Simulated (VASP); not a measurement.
# ZrTi2B3 (Cmmm) in VASP: single point with PBE

Aim: the single point of ZrTi2B3 with PBE.

Everything below comes from runs of VASP 6.6.1. Logs are shortened: lines on timing, memory, paths and dates and some standing lists are left out, and cuts for length are marked.

## 1. The cell of the first run

The structure is orthorhombic, space group Cmmm (No. 65). The conventional cell has a = 3.050 Å, b = 12.883 Å, c = 3.664 Å, α = 90.00°, β = 90.00°, γ = 90.00°. Within 3.2 Å of Zr (site symmetry mmm) lie 8 B at 2.38 to 3.20 Å and 4 Ti at 2.77 Å and 2 Zr at 3.05 Å. Within 3.2 Å of Ti (site symmetry m2m) lie 8 B at 2.40 to 2.58 Å and 4 Ti at 2.74 to 3.05 Å and 2 Zr at 2.77 Å. B (site symmetry mmm) has 4 Zr at 2.38 Å and 4 Ti at 2.58 Å and 2 B at 3.05 Å within 3.1 Å. B (site symmetry m2m) has 2 B at 1.73 Å within 2.3 Å.

The cell was generated, and may not be a known phase.

## 2. Single point, PBE

The input, INCAR:

```
ALGO     = Normal         # electronic algorithm
EDIFF    = 1E-6           # SCF threshold, eV
ENCUT    = 500            # plane-wave cutoff, eV
GGA      = PE             # functional
GGA_COMPAT= False        
ISIF     = 2              # what is computed and relaxed
ISMEAR   = 0              # smearing method
LASPH    = True           # aspherical terms in the spheres
LCHARG   = False          # write CHGCAR
LREAL    = False          # projectors in reciprocal space
LWAVE    = False          # write WAVECAR
NBANDS   = 32             # bands
NELM     = 120            # most SCF steps
PREC     = Accurate       # precision mode
SIGMA    = 0.1            # smearing width, eV
```

The input, KPOINTS:

```
k-points
0
Gamma
  6 6 6
```

The input, POSCAR:

```
ZrTi2B3
1.0
    1.5251296701     -6.4414409327      0.0000000000
    1.5251296701      6.4414409327      0.0000000000
    0.0000000000      0.0000000000      3.6638475436
Zr Ti B
1 2 3
Direct
    0.0000000000      0.0000000000      0.0000000000
    0.1617914055      0.8382085945      0.5000000000
    0.8382085945      0.1617914055      0.5000000000
    0.5000000000      0.5000000000      0.5000000000
    0.2817559099      0.7182440901      0.0000000000
    0.7182440901      0.2817559099      0.0000000000
```

Potentials or basis: VASP PAW PBE potentials, release 64 (Zr_sv, Ti_sv, B).

Launch:

```console
cat potpaw_PBE.64/Zr_sv/POTCAR potpaw_PBE.64/Ti_sv/POTCAR potpaw_PBE.64/B/POTCAR > POTCAR
mpirun -np 1 vasp_std > vasp.out
```

OUTCAR:

```text
EDIFF = 1E-6
   ENCUT = 500
   GGA = PE
   ISIF = 2
   ISMEAR = 0
   LASPH = True
   LREAL = False
   NELM = 120
   PREC = Accurate

 ion  position               nearest neighbor table
   1  0.000  0.000  0.000-   4 2.38   4 2.38   4 2.38   4 2.38   3 2.77   3 2.77   2 2.77   2 2.77

   2  0.162  0.838  0.500-   5 2.40   5 2.40   6 2.49   6 2.49   6 2.49   6 2.49   3 2.74   3 2.74
                             1 2.77   1 2.77
   3  0.838  0.162  0.500-   6 2.40   6 2.40   5 2.49   5 2.49   5 2.49   5 2.49   2 2.74   2 2.74
                             1 2.77   1 2.77
   4  0.500  0.500  0.500-   1 2.38   1 2.38   1 2.38   1 2.38
   5  0.282  0.718  0.000-   6 1.73   6 1.73   2 2.40   2 2.40   3 2.49   3 2.49   3 2.49   3 2.49

   6  0.718  0.282  0.000-   5 1.73   5 1.73   3 2.40   3 2.40   2 2.49   2 2.49   2 2.49   2 2.49

  LATTYP: Found a base centered orthorhombic cell.
 ALAT       =     3.0502593402
 B/A-ratio  =     4.2235365681
 C/A-ratio  =     1.2011593556

  Lattice vectors:

 A1 = (   1.5251296701,  -6.4414409327,   0.0000000000)
 A2 = (   1.5251296701,   6.4414409327,   0.0000000000)
 A3 = (   0.0000000000,   0.0000000000,   3.6638475436)

Analysis of symmetry for initial positions (statically):
=====================================================================
 Subroutine PRICEL returns:
 Original cell was already a primitive cell.

 Routine SETGRP: Setting up the symmetry group for a
 base centered orthorhombic supercell.

 Subroutine GETGRP returns: Found  8 space group operations
 (whereof  8 operations were pure point group operations)
 out of a pool of  8 trial point group operations.

The static configuration has the point symmetry D_2h.

Analysis of symmetry for dynamics (positions and initial velocities):
=====================================================================
 Subroutine PRICEL returns:
 Original cell was already a primitive cell.

 Routine SETGRP: Setting up the symmetry group for a
 base centered orthorhombic supercell.

 Subroutine GETGRP returns: Found  8 space group operations
 (whereof  8 operations were pure point group operations)
 out of a pool of  8 trial point group operations.

[... 98 lines left out ...]
 SYSTEM =  unknown system
   PREC   = accura    normal or accurate (medium, high low for compatibility)
   ISTART =      0    job   : 0-new  1-cont  2-samecut
   ICHARG =      2    charge: 1-file 2-atom 10-const
   ISPIN  =      1    spin polarized calculation?
   LNONCOLLINEAR =      F non collinear calculations
   LSORBIT =      F    spin-orbit coupling
   LASPH  =      T    aspherical Exc in radial PAW
   ENCUT  =  500.0 eV  36.75 Ry    6.06 a.u.  12.07 12.07  6.68*2*pi/ulx,y,z
   NELM   =    120;   NELMIN=  2; NELMDL= -5     # of ELM steps
   EDIFF  = 0.1E-05   stopping-criterion for ELM
   LREAL  =      F    real-space projection
   EDIFFG = 0.1E-04   stopping-criterion for IOM
   NSW    =      0    number of steps for IOM
   IBRION =     -1    ionic relax: 0-MD 1-quasi-New 2-CG
   NFREE  =      0    steps in history (QN), initial steepest desc. (CG)
   ISIF   =      2    stress and relaxation
   ISYM   =      2    0-nonsym 1-usesym 2-fastsym
   POTIM  = 0.5000    time-step for ionic-motion
   TEBEG  =    0.0;   TEEND  =   0.0 temperature during run
   PSTRESS=    0.0 pullay stress
   NELECT =      45.0000    total number of electrons
   NUPDOWN=      -1.0000    fix difference up-down
   EMIN   =  10.00;   EMAX   =-10.00  energy-range for DOS
   EFERMI =   0.00;   METHOD = LEGACY
   ISMEAR =     0;   SIGMA  =   0.10  broadening in eV -4-tet -1-fermi 0-gaus
   EFERMI_NEDOS =   21; number of points for ismear=-14 and -15
   IALGO  =     38    algorithm
   IMIX   =      4    mixing-type and parameters
     AMIX     =   0.40;   BMIX     =  1.00
     AMIX_MAG =   1.60;   BMIX_MAG =  1.00
  volume/ion in A,a.u.               =      12.00        80.97
  Fermi-wavevector in a.u.,A,eV,Ry     =   1.399781  2.645202 26.659058  1.959385
  Thomas-Fermi vector in A             =   2.522806
   LORBIT       =      0    0 simple, 1 ext, 2 COOP (PROOUT), +10 PAW based schemes
   GGA     = PE    functional components
   LHFCALC =     F    Hartree Fock is set to
   AEXX    =    0.0000 exact exchange contribution
   IVDW    =     0    specifies the selected vdW correction
   LEPSILON=     F    determine dielectric tensor
   LRPA    =     F    only Hartree local field effects (RPA)
 non-spin polarized calculation
 Gauss-broadening in eV      SIGMA  =   0.10
  energy-cutoff  :      500.00
  volume of cell :       71.99
 maximum number of plane-waves:      1850
   NGX = 25   NGY = 25   NGZ = 13

 number of electron      44.9999998 magnetization

 Free energy of the ion-electron system (eV)
  ---------------------------------------------------
  ext. energy  EPLUGINS =         0.00000000
  ---------------------------------------------------
  free energy    TOTEN  =       -46.06879981 eV

  energy without entropy =      -46.05288831  energy(sigma->0) =      -46.06084406

 E-fermi :   8.9856     XC(G=0): -11.9943

 val. band max:        8.9804354151   @ k =   0.3333  -0.0000   0.3333
 cond. band min:       8.9975220797   @ k =   0.3333   0.3333   0.5000
 fundamental gap:      0.0170866646
 Fermi energy:         8.9855670732

 k-point     1 :       0.0000    0.0000    0.0000
  band No.  band energies     occupation
      1     -47.8923      2.00000
      2     -47.8095      2.00000
      3     -39.0903      2.00000
      4     -24.3455      2.00000
      5     -24.1949      2.00000
      6     -24.1055      2.00000
[... 829 lines left out ...]
     31      12.4815      0.00000
     32      12.9021      0.00000

 [... further k-points ...]
[... 5 lines left out ...]
  --------------------------------------------------------------------------------------
  -------------------------------------------------------------------------------------
  Total        0.0290811      0.0219254      0.1701647      0.0000000      0.0000000      0.0000000
  in kB        0.6472387      0.4879784      3.7872402      0.0000000      0.0000000      0.0000000
  external PRESSURE =       1.6408191 kB  Pullay stress =       0.0000000 kB

 VOLUME and BASIS-vectors are now :
 -----------------------------------------------------------------------------
  energy-cutoff  :      500.00
  volume of cell :       71.99
      direct lattice vectors                 reciprocal lattice vectors
     1.525129670 -6.441440933  0.000000000     0.327840976 -0.077622384  0.000000000
     1.525129670  6.441440933  0.000000000     0.327840976  0.077622384  0.000000000
     0.000000000  0.000000000  3.663847544     0.000000000  0.000000000  0.272937121

 POSITION                                       TOTAL-FORCE (eV/Angst)
 -----------------------------------------------------------------------------------
      0.00000      0.00000      0.00000        -0.000000      0.000000      0.000000
      1.52513      4.35710      1.83192        -0.000000     -0.100597      0.000000
      1.52513     -4.35710      1.83192        -0.000000      0.100597      0.000000
      1.52513      0.00000      1.83192         0.000000      0.000000      0.000000
      1.52513      2.81161      0.00000        -0.000000      0.013737      0.000000
      1.52513     -2.81161      0.00000        -0.000000     -0.013737      0.000000
 -----------------------------------------------------------------------------------
    total drift:                                0.000000     -0.000000      0.000000

  FREE ENERGIE OF THE ION-ELECTRON SYSTEM (eV)
  ---------------------------------------------------
  free  energy   TOTEN  =       -46.0687998100 eV

  energy  without entropy=      -46.0528883140  energy(sigma->0) =      -46.06084406
```

stdout:

```text
POSCAR found type information on POSCAR ZrTiB
 POSCAR found :  3 types and       6 ions
 scaLAPACK will be used
 LDA part: xc-table for (Slater+PW92), standard interpolation
 POSCAR, INCAR and KPOINTS ok, starting setup
 FFT: planning ... GRIDC
 FFT: planning ... GRID_SOFT
 FFT: planning ... GRID
 WAVECAR not read
 entering main loop
```

It took 3.2 min on 1 thread of Intel Xeon 8481C, shared host; peak memory 0.3 GiB.

What came out:

| Quantity | Value |
| --- | --- |
| Free energy | -46.0688 eV |
| Pressure | 0.2 GPa |
| Largest force | 0.101 eV/Å |
| Band gap on the k mesh | zero (an odd number of electrons rules out a gap without spin polarisation) |

Forces on the atoms (eV/Å):
```
Zr   0.000  0.000  0.000
Ti   0.000 -0.101  0.000
Ti   0.000  0.101  0.000
B    0.000  0.000  0.000
B    0.000  0.014  0.000
B    0.000 -0.014  0.000
```

Stress tensor (GPa, compression positive):
```
0.06 0.00 0.00
0.00 0.05 0.00
0.00 0.00 0.38
```

Levels at points of the mesh, in eV from the Fermi level:
| k point | band 18 | band 19 | band 20 | band 21 | band 22 | band 23 | band 24 | band 25 | band 26 | band 27 |
| --- | --- | --- | --- | --- | --- | --- | --- | --- | --- | --- |
| (0.00, 0.00, 0.00) | -2.03 | -1.66 | -1.12 | -0.73 | -0.65 | -0.44 | 0.65 | 1.05 | 1.37 | 1.50 |
| (0.50, 0.00, 0.00) | -3.29 | -2.35 | -2.09 | -1.92 | -1.92 | 0.24 | 0.80 | 1.39 | 1.52 | 2.47 |
| (0.50, 0.50, 0.00) | -2.38 | -1.83 | -0.74 | -0.57 | -0.28 | 0.34 | 0.73 | 0.81 | 1.36 | 2.05 |
| (0.00, 0.00, 0.50) | -3.67 | -2.91 | -1.77 | -1.49 | -0.86 | 0.61 | 0.66 | 0.95 | 1.13 | 1.43 |
| (0.50, 0.00, 0.50) | -2.94 | -2.79 | -1.60 | -1.41 | -0.55 | 0.05 | 1.10 | 1.39 | 1.58 | 1.74 |
| (0.50, 0.50, 0.50) | -2.74 | -2.15 | -2.14 | -1.13 | -0.94 | 0.17 | 0.30 | 1.05 | 1.24 | 1.65 |

Caveat: an odd number of electrons without spin polarisation forces a metal; a magnetic or distorted state may lie lower.
